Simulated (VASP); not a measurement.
Set up this calculation in VASP 6.6.1, as the native input.

```yaml
Task: single point
Functional: r2SCAN
Dispersion: D3(BJ)
Potentials_or_basis: VASP PAW PBE potentials, release 64 (S, H, O)
Cutoff: 520 eV
k_mesh: 1 × 1 × 1
Occupations: fermi-dirac, width 0.02 eV
Spin: no spin polarisation
Dipole_correction: no
Further_INCAR_settings: LREAL = Auto; ALGO = Normal; EDIFF = 1e-07; NBANDS = 39
```

The system is H4SO.

```xyz
18
Lattice="6.4633 0.0000 0.0000 0.0000 6.4633 0.0000 0.0000 0.0000 6.4633" Properties=species:S:1:pos:R:3 pbc="T T T"
S     1.1097    0.7771    5.2927
S     4.8233    5.4242    4.2002
S     3.9943   -0.0259    1.3464
H     0.5458    0.4742    4.0621
H     2.1242   -0.1192    5.1721
H     3.8820    4.4673    3.9972
H     5.0957    4.8648    5.3481
H     3.6470    1.1314    1.9899
H     3.5391    0.3729    0.1388
H     2.8986    2.3792    4.3178
H     2.0672    2.1935    3.2199
H     5.2809    1.8978    5.9375
H     4.9331    2.6420    4.6951
H    -0.5862    3.1626    2.6805
H    -0.9706    1.7894    2.2493
O     2.8492    2.6643    3.3853
O     4.6103    2.5941    5.5830
O    -0.3118    2.2890    2.8310
```

One way to write it, as run:

POSCAR

```
H4SO
1.0
    6.4633040000      0.0000000000      0.0000000000
    0.0000000000      6.4633040000      0.0000000000
    0.0000000000      0.0000000000      6.4633040000
S H O
3 12 3
Direct
    0.1716923728      0.1202326241      0.8188845829
    0.7462591888      0.8392302141      0.6498533877
    0.6179966160     -0.0040072384      0.2083145091
    0.0844459738      0.0733680483      0.6284866068
    0.3286554369     -0.0184425798      0.8002253956
    0.6006216016      0.6911790007      0.6184453029
    0.7884048159      0.7526800534      0.8274560503
    0.5642624887      0.1750497888      0.3078765907
    0.5475682406      0.0576949498      0.0214750846
    0.4484703180      0.3681089424      0.6680484161
    0.3198364180      0.3393775072      0.4981817349
    0.8170588912      0.2936269128      0.9186477999
    0.7632474041      0.4087692610      0.7264241323
   -0.0906966468      0.4893163001      0.4147259668
   -0.1501708724      0.2768553050      0.3480108626
    0.4408271683      0.4122195088      0.5237723616
    0.7133039077      0.4013581908      0.8637996913
   -0.0482415805      0.3541532318      0.4380112710
```

INCAR.step1

```
PREC = Accurate
ENCUT = 520
ISMEAR = -1
SIGMA = 0.02
LREAL = Auto
LASPH = True
NELM = 80
NBANDS = 39
GGA = PE
ALGO = Normal
EDIFF = 1E-4
LWAVE = True
LCHARG = False
```

INCAR.step2

```
PREC = Accurate
ENCUT = 520
EDIFF = 1E-7
ISMEAR = -1
SIGMA = 0.02
LREAL = Auto
LASPH = True
NELM = 80
ALGO = Normal
ISIF = 2
LWAVE = False
LCHARG = False
METAGGA = R2SCAN
LMIXTAU = True
IVDW = 12
VDW_S6 = 1.0
VDW_S8 = 0.78981345
VDW_A1 = 0.49484001
VDW_A2 = 5.73083694
NBANDS = 39
ISTART = 1
```

KPOINTS

```
regular mesh
0
Gamma
  1 1 1
```

Potentials or basis: VASP PAW PBE potentials, release 64 (S, H, O).

The run is started by

```console
$ cat potpaw_PBE.64/S/POTCAR potpaw_PBE.64/H/POTCAR potpaw_PBE.64/O/POTCAR > POTCAR
$ cp INCAR.step1 INCAR
$ mpirun -np 1 vasp_gam > vasp.out
$ cp INCAR.step2 INCAR
$ mpirun -np 1 vasp_gam > vasp.out
```

Results of the run:

```json
{"Pressure": "0.1 GPa", "Largest force": "3.318 eV/Å", "Dispersion energy per atom": "-0.023 eV"}
```

Caveat: the k points lie up to 0.97 Å⁻¹ apart, too coarse for converged energies, forces and pressures; the PAW data sets were made with another functional, which shifts forces and pressure a little.

Wall time 120 s on 1 thread of Intel(R) Xeon(R) Platinum 8259CL CPU @ 2.50GHz (Skylake/Cascade Lake) (shared host), peak memory 0.33 GiB.
